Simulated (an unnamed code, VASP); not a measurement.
# GaN in VASP and in the unnamed code

```
Ga N
1.0
     0.00000    2.26842    2.26842
     2.26842    0.00000    2.26842
     2.26842    2.26842    0.00000
Ga N
1 1
Cartesian
  0.0000 0.0000 0.0000
  1.1342 1.1342 1.1342
```

Alike in both runs: task single point; functional BHLYP; k mesh 5 × 5 × 5; occupations fermi-dirac, width 0.05 eV; no spin polarisation.

|  | VASP | unnamed code |
| --- | --- | --- |
| version | VASP 6.6.1 | unnamed code |
| potentials or method | VASP PAW PBE potentials, release 64 (Ga_d, N) | unnamed-code PAW |
| plane-wave cutoff (eV) | 520 | 420 |
| valence electrons in the cell | 18 | 18 |

The unnamed code gave:

* gap on the k mesh at the Fermi level (eV): 5.76
* least direct gap on the mesh (eV): 5.76
* pressure (GPa): -6.0

Task: Estimate VASP's values.

Result: gap on the k mesh at the Fermi level (eV): 5.82; least direct gap on the mesh (eV): 5.82; pressure (GPa): -4.8.

VASP's potentials were made for PBE, not for BHLYP.

The k mesh is coarse, so the values compare programs but aren't converged. Noted on the unnamed code's run: odd divisions of the mesh miss points on the zone boundary, where band edges often lie, so the gap on the mesh can be too wide.

How long it took:

- unnamed code: 6.9 s of wall time on 2 threads of an Arm Neoverse V2, started by `dft run input.yaml --threads 2 --pin off --max-ram 5632MiB --backend cpu --events-out ev --progress --plain --runs-dir out`.

Each run was timed once on a host shared with other jobs, which can slow it. A time includes anything else that the run computed. The unnamed code was a development build. These times show the scale of the cost.
